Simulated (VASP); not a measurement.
Input of a VASP 6.6.1 run:

The input INCAR:

```
SYSTEM = C
  PREC = Accurate
  ENCUT = 600
  EDIFF = 1E-6
  ISMEAR = 0
  SIGMA = 0.02
  LREAL = .FALSE.
  LASPH = .TRUE.
  NELM = 120
  ALGO = Normal
  ISIF = 2
  LWAVE = .FALSE.
  LCHARG = .TRUE.
  GGA = PE
  LELF = .TRUE.
  LVHAR = .TRUE.
  NBANDS = 11
  GGA_COMPAT = .FALSE.
```

Contents of KPOINTS:

```
Automatic mesh
0
G
  24 24 24
  0 0 0
```

The input POSCAR:

```
C
1.0
    0.0000000000      1.7751822865      1.7751822865
    1.7751822865      0.0000000000      1.7751822865
    1.7751822865      1.7751822865      0.0000000000
C
2
Direct
    0.0000000000      0.0000000000      0.0000000000
    0.2500000000      0.2500000000      0.2500000000
```

Potentials or basis: VASP PAW PBE potentials, release 64 (C).

The run is started by

```bash
$ cat potpaw_PBE.64/C/POTCAR > POTCAR
$ mpirun -np 1 vasp_std > vasp.out
```

Q: Estimate the pressure.

A: 8.0 GPa.

Q: Predict the band gap on the k mesh.

A: 4.16 eV (least direct gap 5.63 eV).

Caveat: the cell stands under pressure. A k mesh can miss the band edges.

Cost: the PBE single point behind this (2 atoms in its input) took 25 s of wall time on one MPI rank of Intel Xeon 8481C. The host was shared with other jobs, which can slow a run.
